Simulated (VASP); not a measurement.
Na3Hg, 4 atoms in the cell. The structure is cubic, space group Pm-3m (No. 221). Conventional cell: a = 4.675 Å, b = 4.675 Å, c = 4.675 Å, α = 90.00°, β = 90.00°, γ = 90.00°. Within 4.3 Å of Hg (site symmetry m-3m) lie 12 Na at 3.31 Å. Within 4.3 Å of Na (site symmetry 4/mmm) lie 4 Hg at 3.31 Å and 8 Na at 3.31 Å. 

```yaml
Program: VASP 6.6.1
Task: single point
Functional: LDA
Potentials_or_basis: VASP PAW LDA potentials, release 64 (Hg, Na_pv)
Cutoff: 500 eV
k_mesh: 4 × 4 × 4
Occupations: fermi-dirac, width 0.05 eV
Spin: no spin polarisation
Dipole_correction: no
Further_INCAR_settings: ALGO = Normal; EDIFF = 1e-06; NBANDS = 24
```

Potentials or basis: VASP PAW LDA potentials, release 64 (Hg, Na_pv).

Command:

```console
$ cat potpaw_LDA.64/Hg/POTCAR potpaw_LDA.64/Na_pv/POTCAR > POTCAR
$ mpirun -np 1 vasp_std > vasp.out
```

Hardware: 1 thread of Intel Xeon 8481C, on a shared host.

Estimate the wall time of this run.

It took 14 s on 1 thread of Intel Xeon 8481C, on a shared host, peak memory 0.18 GiB. Counts: scf iterations 11, k points 10.
